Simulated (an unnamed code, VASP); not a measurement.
# One calculation of BaS, two programs

```xyz
2
Lattice="0.0000 3.2147 3.2147 3.2147 0.0000 3.2147 3.2147 3.2147 0.0000" Properties=species:S:1:pos:R:3 pbc="T T T"
Ba    0.0000    0.0000    0.0000
S     3.2147    3.2147    3.2147
```

Alike in both runs: task single point; functional PBE; k mesh 8 × 8 × 8; occupations gaussian, width 0.02 eV; no spin polarisation.

|  | VASP | unnamed code |
| --- | --- | --- |
| version | VASP 6.6.1 | unnamed code |
| potentials or method | VASP PAW PBE potentials, release 64 (Ba_sv, S) | scalar-relativistic, plane waves, PAW |
| plane-wave cutoff (eV) | 500 | 420 |
| valence electrons in the cell | 16 | 16 |

|  | VASP | unnamed code | unnamed code less VASP |
| --- | --- | --- | --- |
| gap on the k mesh at the Fermi level (eV) | 2.14 | 2.23 | +0.095 |
| least direct gap on the mesh (eV) | 2.29 | 2.35 | +0.064 |
| pressure (GPa) | 0.5 | 0.0 | -0.54 |

Spin-orbit coupling is off throughout.

Cost of the runs:

|  | VASP | unnamed code |
| --- | --- | --- |
| wall time | not given | 1.2 s |
| run on | 1 core | 2 threads |
| processor | Intel Xeon 8259CL | AMD EPYC 7R13 (Zen 3) |
| launch command | `mpirun -np 1 vasp_std > vasp.out` | `dft run input.yaml --threads 2 --pin off --max-ram 20480MiB --backend cpu --events-out ev --progress --plain --runs-dir out` |

Each time is that of a single run on a shared host, so it is rough. A time includes anything else that the run computed. The unnamed code was a development build.
